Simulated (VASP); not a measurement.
A run of VASP 6.6.1:

File POSCAR:

```
Ir4Pt3
1.0
    2.7711205488      0.0000000000      0.0000000000
   -1.3855602744      2.3998607922      0.0000000000
    0.0000000000      0.0000000000     15.8070277247
Ir Pt
4 3
Direct
    0.3333333333      0.6666666667      0.3590040633
    0.6666666667      0.3333333333      0.6409959367
    0.6666666667      0.3333333333      0.9322028965
    0.3333333333      0.6666666667      0.0677971035
    0.0000000000      0.0000000000      0.2130211048
    0.0000000000      0.0000000000      0.7869788952
    0.0000000000      0.0000000000      0.5000000000
```

Contents of INCAR.step1:

```
SYSTEM = Ir4Pt3
  PREC = Accurate
  ENCUT = 550
  ISMEAR = 0
  SIGMA = 0.1
  LREAL = .FALSE.
  LASPH = .TRUE.
  NELM = 120
  NBANDS = 42
  GGA = PE
  ALGO = Normal
  EDIFF = 1E-5
  LWAVE = .TRUE.
  LCHARG = .FALSE.
  GGA_COMPAT = .FALSE.
```

File INCAR.step2:

```
SYSTEM = Ir4Pt3
  PREC = Accurate
  ENCUT = 550
  EDIFF = 1E-6
  ISMEAR = 0
  SIGMA = 0.1
  LREAL = .FALSE.
  LASPH = .TRUE.
  NELM = 120
  ALGO = Normal
  ISIF = 2
  LWAVE = .FALSE.
  LCHARG = .FALSE.
  METAGGA = R2SCAN
  LMIXTAU = .TRUE.
  NBANDS = 42
  ISTART = 1
  GGA_COMPAT = .FALSE.
```

File KPOINTS:

```
regular mesh
0
G
  12 12 2
  0 0 0
```

Potentials or basis: VASP PAW PBE potentials, release 64 (Ir, Pt).

The run is started by

```bash
$ cat potpaw_PBE.64/Ir/POTCAR potpaw_PBE.64/Pt/POTCAR > POTCAR
$ cp INCAR.step1 INCAR
$ mpirun -np 1 vasp_std > vasp.out
$ cp INCAR.step2 INCAR
$ mpirun -np 1 vasp_std > vasp.out
```

Hardware: 1 thread of Oxide Virtual Turin-like Processor, with other jobs on the host.

How long does it take, and how much memory?

Wall time 17 min on 1 thread of Oxide Virtual Turin-like Processor, with other jobs on the host, peak memory 0.34 GiB. Counts: k points 38.
